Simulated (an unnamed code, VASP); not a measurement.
## One calculation of CaVO2, two programs

```
Ca V O
1.0
     3.90170    0.00000    0.00000
     0.00000    3.90170    0.00000
     0.00000    0.00000    3.36374
Ca V O
1 1 2
Cartesian
  1.9509 1.9509 1.6819
  0.0000 0.0000 0.0000
  1.9509 0.0000 0.0000
  0.0000 1.9509 0.0000
```

Alike in both runs: task single point; functional r2SCAN; k mesh 7 × 7 × 8; no spin polarisation.

|  | VASP | unnamed code |
| --- | --- | --- |
| version | VASP 6.6.1 | unnamed code |
| potentials or method | VASP PAW PBE potentials, release 64 (Ca_sv, V_sv, O), cutoff 660 eV | PAW plane waves |
| occupations | methfessel-paxton of order 1, width 0.0606 eV | cold, width 0.0606 eV |
| valence electrons in the cell | 35 | 35 |

|  | VASP | unnamed code | unnamed code less VASP |
| --- | --- | --- | --- |
| pressure (GPa) | -10.5 | -11.2 | -0.66 |
| traceless stress, the component that is largest in VASP (GPa) | 2.49 | 2.88 | +0.396 |

VASP's potentials were made for PBE, not for r2SCAN.
